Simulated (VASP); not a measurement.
# WS2 in VASP: further runs

The runs below take WS2 through single point, with PBE+D3(BJ).

Program: VASP 6.6.1. These are calculated values, not measurements. Logs are shortened: lines on timing, memory, paths and dates and some standing lists are left out, and cuts for length are marked.

**1. The cell of the first run**

Symmetry: P6_3/mmc, No. 194, hexagonal system. The conventional cell has a = 3.072 Å, b = 3.072 Å, c = 11.271 Å, α = 90.00°, β = 90.00°, γ = 120.00°. W (site symmetry -6m2) has 6 S at 2.38 Å and 6 W at 3.07 Å within 3.1 Å. Within 3.2 Å of S (site symmetry 3m) lie 3 W at 2.38 Å and 10 S at 3.04 to 3.16 Å.

**2. Single point, PBE+D3(BJ) (15.35 Å³/atom)**

The input, INCAR:

```
  ALGO = Normal
  EDIFF = 1E-6
  ENCUT = 520
  GGA = PE
  ISIF = 2
  ISMEAR = 0
  IVDW = 12
  LASPH = True
  LCHARG = False
  LREAL = False
  LWAVE = False
  NBANDS = 35
  NELM = 80
  PREC = Accurate
  SIGMA = 0.02
```

The input, KPOINTS:

```
k-points
0
Gamma
  12 12 4
```

The input, POSCAR:

```
WS2
1.0
    3.0717755414      0.0000000000      0.0000000000
   -1.5358877707      2.6602356536      0.0000000000
    0.0000000000      0.0000000000     11.2710760545
W S
2 4
Direct
    0.3333333333      0.6666666667      0.7499983682
    0.6666666667      0.3333333333      0.2500016318
    0.3333333333      0.6666666667      0.1096325989
    0.6666666667      0.3333333333      0.6096296846
    0.3333333333      0.6666666667      0.3903703154
    0.6666666667      0.3333333333      0.8903674011
```

Potentials or basis: VASP PAW PBE potentials, release 64 (W_sv, S).

On the command line:

```
$ cat potpaw_PBE.64/W_sv/POTCAR potpaw_PBE.64/S/POTCAR > POTCAR
$ mpirun -np 1 vasp_std > vasp.out
```

OUTCAR:

```text
EDIFF = 1E-6
   ENCUT = 520
   GGA = PE
   ISIF = 2
   ISMEAR = 0
   IVDW = 12
   LASPH = True
   LREAL = False
   NELM = 80
   PREC = Accurate
 IVDW          = 12

 ion  position               nearest neighbor table
   1  0.333  0.667  0.750-   4 2.38   4 2.38   4 2.38   6 2.38   6 2.38   6 2.38
   2  0.667  0.333  0.250-   5 2.38   5 2.38   5 2.38   3 2.38   3 2.38   3 2.38
   3  0.333  0.667  0.110-   2 2.38   2 2.38   2 2.38
   4  0.667  0.333  0.610-   1 2.38   1 2.38   1 2.38
   5  0.333  0.667  0.390-   2 2.38   2 2.38   2 2.38
   6  0.667  0.333  0.890-   1 2.38   1 2.38   1 2.38

  LATTYP: Found a hexagonal cell.
 ALAT       =     3.0717755414
 C/A-ratio  =     3.6692381662

  Lattice vectors:

 A1 = (   3.0717755414,   0.0000000000,   0.0000000000)
 A2 = (  -1.5358877707,   2.6602356536,   0.0000000000)
 A3 = (   0.0000000000,   0.0000000000,  11.2710760545)

Analysis of symmetry for initial positions (statically):
=====================================================================
 Subroutine PRICEL returns:
 Original cell was already a primitive cell.

 Routine SETGRP: Setting up the symmetry group for a
 hexagonal supercell.

 Subroutine GETGRP returns: Found 24 space group operations
 (whereof 12 operations were pure point group operations)
 out of a pool of 24 trial point group operations.

The static configuration has the point symmetry D_3d.
 The point group associated with its full space group is D_6h.

Analysis of symmetry for dynamics (positions and initial velocities):
=====================================================================
 Subroutine PRICEL returns:
 Original cell was already a primitive cell.

 Routine SETGRP: Setting up the symmetry group for a
 hexagonal supercell.

 Subroutine GETGRP returns: Found 24 space group operations
 (whereof 12 operations were pure point group operations)
 out of a pool of 24 trial point group operations.

The dynamic configuration has the point symmetry D_3d.
 The point group associated with its full space group is D_6h.

 Subroutine INISYM returns: Found 24 space group operations
 (whereof 12 operations are pure point group operations),
 and found     1 'primitive' translations

----------------------------------------------------------------------------------------

                                     Primitive cell

  volume of cell :      92.1033

[... 97 lines left out ...]
   LREAL  =      F    real-space projection
   EDIFFG = 0.1E-04   stopping-criterion for IOM
   NSW    =      0    number of steps for IOM
   IBRION =     -1    ionic relax: 0-MD 1-quasi-New 2-CG
   NFREE  =      0    steps in history (QN), initial steepest desc. (CG)
   ISIF   =      2    stress and relaxation
   ISYM   =      2    0-nonsym 1-usesym 2-fastsym
   POTIM  = 0.5000    time-step for ionic-motion
   TEBEG  =    0.0;   TEEND  =   0.0 temperature during run
   PSTRESS=    0.0 pullay stress
   NELECT =      52.0000    total number of electrons
   NUPDOWN=      -1.0000    fix difference up-down
   EMIN   =  10.00;   EMAX   =-10.00  energy-range for DOS
   EFERMI =   0.00;   METHOD = LEGACY
   ISMEAR =     0;   SIGMA  =   0.02  broadening in eV -4-tet -1-fermi 0-gaus
   EFERMI_NEDOS =   21; number of points for ismear=-14 and -15
   IALGO  =     38    algorithm
   IMIX   =      4    mixing-type and parameters
     AMIX     =   0.40;   BMIX     =  1.00
     AMIX_MAG =   1.60;   BMIX_MAG =  1.00
  volume/ion in A,a.u.               =      15.35       103.59
  Fermi-wavevector in a.u.,A,eV,Ry     =   1.353062  2.556916 24.909222  1.830776
  Thomas-Fermi vector in A             =   2.480349
   LORBIT       =      0    0 simple, 1 ext, 2 COOP (PROOUT), +10 PAW based schemes
   GGA     = PE    functional components
   LHFCALC =     F    Hartree Fock is set to
   AEXX    =    0.0000 exact exchange contribution
   IVDW    =    12    specifies the selected vdW correction
   LEPSILON=     F    determine dielectric tensor
   LRPA    =     F    only Hartree local field effects (RPA)
 non-spin polarized calculation
 Gauss-broadening in eV      SIGMA  =   0.02
  energy-cutoff  :      520.00
  volume of cell :       92.10
 maximum number of plane-waves:      2528
 NGX is ok and might be reduce to    24

 number of electron      51.9999998 magnetization

 Free energy of the ion-electron system (eV)
  ---------------------------------------------------
  ext. energy  EPLUGINS =         0.00000000
  ---------------------------------------------------
  free energy    TOTEN  =       -46.42959145 eV

  energy without entropy =      -46.42959145  energy(sigma->0) =      -46.42959145

 E-fermi :   9.8141     XC(G=0): -11.8733

 val. band max:        9.7313329088   @ k =   0.0000   0.0000   0.0000
 cond. band min:      10.1240704106   @ k =   0.1667   0.1667   0.0000
 fundamental gap:      0.3927375018
 Fermi energy:         9.8140588392

 k-point     1 :       0.0000    0.0000    0.0000
  band No.  band energies     occupation
      1     -65.0618      2.00000
      2     -65.0617      2.00000
      3     -29.3976      2.00000
      4     -29.3973      2.00000
      5     -29.1254      2.00000
      6     -29.1254      2.00000
[... 901 lines left out ...]
     34      13.8374      0.00000
     35      15.1441      0.00000

 [... further k-points ...]

------------------------ aborting loop because EDIFF is reached ----------------------------------------

 Edisp (eV)   -2.99390

 E8    (eV) :    -1.2615

  FORCE on cell =-STRESS in cart. coord.  units (eV):
  Direction    XX          YY          ZZ          XY          YZ          ZX
  --------------------------------------------------------------------------------------
  -------------------------------------------------------------------------------------
  Total       6.68544     6.68544     6.72820     0.00000    -0.00000     0.00000
  in kB     116.29627   116.29627   117.04010     0.00000    -0.00000     0.00000
  external pressure =      116.54 kB  Pullay stress =        0.00 kB

 VOLUME and BASIS-vectors are now :
 -----------------------------------------------------------------------------
  energy-cutoff  :      520.00
  volume of cell :       92.10
      direct lattice vectors                 reciprocal lattice vectors
     3.071775541  0.000000000  0.000000000     0.325544620  0.187953274  0.000000000
    -1.535887771  2.660235654  0.000000000     0.000000000  0.375906547  0.000000000
     0.000000000  0.000000000 11.271076054     0.000000000  0.000000000  0.088722673

 POSITION                                       TOTAL-FORCE (eV/Angst)
 -----------------------------------------------------------------------------------
     -0.00000      1.77349      8.45329        -0.000000      0.000000      0.000000
      1.53589      0.88675      2.81779         0.000000     -0.000000      0.000000
     -0.00000      1.77349      1.23568         0.000000      0.000000     -0.008074
      1.53589      0.88675      6.87118         0.000000     -0.000000     -0.008074
     -0.00000      1.77349      4.39989        -0.000000      0.000000      0.008074
      1.53589      0.88675     10.03540        -0.000000     -0.000000      0.008074
 -----------------------------------------------------------------------------------
    total drift:                                0.019137      0.033147      0.000299

  FREE ENERGIE OF THE ION-ELECTRON SYSTEM (eV)
  ---------------------------------------------------
  free  energy   TOTEN  =       -49.4234895040 eV

  energy  without entropy=      -49.4234895040  energy(sigma->0) =      -49.42348950
```

Wall time 70 s (1 thread of Intel Xeon 6975P-C (Granite Rapids), shared host); peak memory 0.3 GiB.

What came out:

```yaml
Free_energy: -49.4235 eV
Pressure: 11.7 GPa
Largest_force: 0.008 eV/Å
Band_gap_on_the_k_mesh: 0.39 eV (least direct gap 1.73 eV)
Dispersion_energy_per_atom: -0.499 eV
```

Forces in eV/Å, atoms in the order of the input:
```
W    0.000  0.000  0.000
W    0.000  0.000  0.000
S    0.000  0.000 -0.008
S    0.000  0.000 -0.008
S    0.000  0.000  0.008
S    0.000  0.000  0.008
```

Levels at points of the mesh, in eV from the valence-band top:
| k point | band 22 | band 23 | band 24 | band 25 | band 26 | band 27 | band 28 | band 29 | band 30 | band 31 |
| --- | --- | --- | --- | --- | --- | --- | --- | --- | --- | --- |
| (0.00, 0.00, 0.00) | -2.32 | -2.32 | -1.92 | -0.97 | 0.00 | 1.93 | 1.93 | 2.14 | 2.14 | 2.16 |
| (0.50, 0.00, 0.00) | -3.12 | -2.43 | -2.32 | -1.87 | -1.77 | 2.27 | 2.36 | 2.47 | 2.88 | 3.05 |
| (0.00, 0.00, 0.50) | -2.41 | -2.41 | -2.41 | -0.26 | -0.26 | 2.04 | 2.04 | 2.04 | 2.04 | 2.33 |
| (0.50, 0.00, 0.50) | -3.51 | -2.10 | -2.10 | -2.03 | -2.03 | 2.39 | 2.40 | 2.73 | 2.73 | 3.31 |

Caveat: the cell stands under pressure; spin-orbit coupling is left out, which moves the levels of the heavy elements. A k mesh can miss the band edges.

**3. Single point, PBE+D3(BJ) (15.87 Å³/atom)**

This run uses another cell than the first one, of 15.87 Å³/atom.

The input, INCAR:

```
  PREC = Accurate
  ENCUT = 520
  EDIFF = 1E-6
  ISMEAR = 0
  SIGMA = 0.02
  LREAL = F
  LASPH = T
  NELM = 80
  ALGO = Normal
  ISIF = 2
  LWAVE = F
  LCHARG = F
  GGA = PE
  IVDW = 12
  NBANDS = 35
```

The input, KPOINTS:

```
Automatic mesh
0
Gamma
  12 12 4
```

The input, POSCAR:

```
WS2
1.0
    3.0977723149      0.0000000000      0.0000000000
   -1.5488861575      2.6827495199      0.0000000000
    0.0000000000      0.0000000000     11.4605132698
W S
2 4
Direct
    0.3333333333      0.6666666667      0.7499864861
    0.6666666667      0.3333333333      0.2500135139
    0.3333333333      0.6666666667      0.1121481808
    0.6666666667      0.3333333333      0.6121228923
    0.3333333333      0.6666666667      0.3878771077
    0.6666666667      0.3333333333      0.8878518192
```

Potentials or basis: VASP PAW PBE potentials, release 64 (W_sv, S).

On the command line:

```
$ cat potpaw_PBE.64/W_sv/POTCAR potpaw_PBE.64/S/POTCAR > POTCAR
$ mpirun -np 1 vasp_std > vasp.out
```

It took 88 s on 1 thread of Intel Xeon 6975P-C (Granite Rapids), shared host; peak memory 0.33 GiB.

It converged, with:

* Free energy: -49.6106 eV
* Pressure: 7.5 GPa
* Band gap on the k mesh: 0.53 eV (least direct gap 1.94 eV)
* Dispersion energy per atom: -0.481 eV

Forces in eV/Å, atoms in the order of the input:
```
W    0.000  0.000  0.001
W    0.000  0.000 -0.001
S    0.000  0.000 -0.002
S    0.000  0.000 -0.002
S    0.000  0.000  0.002
S    0.000  0.000  0.002
```

Levels at points of the mesh, in eV from the valence-band top:
| k point | band 23 | band 24 | band 25 | band 26 | band 27 | band 28 | band 29 | band 30 |
| --- | --- | --- | --- | --- | --- | --- | --- | --- |
| (0.00, 0.00, 0.00) | -2.30 | -1.73 | -1.08 | 0.00 | 2.02 | 2.02 | 2.16 | 2.16 |
| (0.50, 0.00, 0.00) | -2.32 | -2.17 | -1.78 | -1.78 | 2.32 | 2.35 | 2.41 | 2.92 |
| (0.00, 0.00, 0.50) | -2.37 | -2.37 | -0.27 | -0.27 | 2.10 | 2.10 | 2.10 | 2.10 |
| (0.50, 0.00, 0.50) | -2.05 | -2.05 | -1.93 | -1.93 | 2.35 | 2.35 | 2.73 | 2.73 |

Caveat: the cell stands under pressure; spin-orbit coupling is left out, which moves the levels of the heavy elements. A k mesh can miss the band edges.

**4. Single point, PBE+D3(BJ) (16.40 Å³/atom)**

This run uses another cell than the first one, of 16.40 Å³/atom.

The input, INCAR:

```
SYSTEM = WS2
PREC = Accurate
ENCUT = 520
EDIFF = 1E-6
ISMEAR = 0
SIGMA = 0.02
LREAL = .FALSE.
LASPH = .TRUE.
NELM = 100
ALGO = Normal
ISIF = 2
LWAVE = .FALSE.
LCHARG = .FALSE.
GGA = PE
IVDW = 12
NBANDS = 35
```

The input, KPOINTS:

```
Automatic mesh
0
G
  12 12 4
  0 0 0
```

The input, POSCAR:

```
WS2
1.0
    3.1200873503      0.0000000000      0.0000000000
   -1.5600436752      2.7020749074      0.0000000000
    0.0000000000      0.0000000000     11.6696011404
W S
2 4
Direct
    0.3333333333      0.6666666667      0.7498612659
    0.6666666667      0.3333333333      0.2501387341
    0.3333333333      0.6666666667      0.1149060496
    0.6666666667      0.3333333333      0.6146345405
    0.3333333333      0.6666666667      0.3853654595
    0.6666666667      0.3333333333      0.8850939504
```

On the command line:

```
$ cat potpaw_PBE.64/W_sv/POTCAR potpaw_PBE.64/S/POTCAR > POTCAR
$ mpirun -np 1 vasp_std > vasp.out
```

Wall time 82 s (1 thread of Intel Xeon 6975P-C (Granite Rapids), shared host); peak memory 0.34 GiB.

Results (log left out):

```yaml
Free_energy: -49.7252 eV
Pressure: 4.2 GPa
Largest_force: 0.004 eV/Å
Band_gap_on_the_k_mesh: 0.67 eV (least direct gap 1.92 eV)
Dispersion_energy_per_atom: -0.465 eV
```

Forces in eV/Å, atoms in the order of the input:
```
W    0.000  0.000  0.003
W    0.000  0.000 -0.003
S    0.000  0.000 -0.004
S    0.000  0.000  0.001
S    0.000  0.000 -0.001
S    0.000  0.000  0.004
```

Levels at points of the mesh, in eV from the valence-band top:
```csv
k point,band 23,band 24,band 25,band 26,band 27,band 28,band 29,band 30
"(0.00, 0.00, 0.00)",-2.27,-1.57,-1.20,0.00,2.11,2.11,2.19,2.19
"(0.50, 0.00, 0.00)",-2.21,-2.03,-1.79,-1.70,2.29,2.37,2.42,2.94
"(0.00, 0.00, 0.50)",-2.33,-2.33,-0.29,-0.29,2.15,2.15,2.15,2.15
"(0.50, 0.00, 0.50)",-2.00,-2.00,-1.83,-1.83,2.32,2.32,2.73,2.73
```

Caveat: the cell stands under pressure; spin-orbit coupling is left out, which moves the levels of the heavy elements. A k mesh can miss the band edges.

**5. Summary**

| cell | gap on the mesh (eV) | pressure (GPa) |
| --- | --- | --- |
| a = 3.072, b = 3.072, c = 11.271 Å, angles 90.0, 90.0, 120.0°, 6 atoms, atomic positions A | 0.39 | 11.7 |
| a = 3.098, b = 3.098, c = 11.461 Å, angles 90.0, 90.0, 120.0°, 6 atoms, atomic positions B | 0.53 | 7.5 |
| a = 3.120, b = 3.120, c = 11.670 Å, angles 90.0, 90.0, 120.0°, 6 atoms, atomic positions C | 0.67 | 4.2 |

Alike in all rows: task single point; level PBE+D3(BJ); potentials or basis VASP PAW PBE potentials, release 64 (W_sv, S); no spin polarisation; k mesh 12 × 12 × 4; cutoff (eV) 520; smearing gaussian 0.02 eV.

Caveats: the cell stands under pressure; spin-orbit coupling is left out, which moves the levels of the heavy elements.

Total energies depend on the potentials used, so only differences within one code and one set of settings carry meaning.
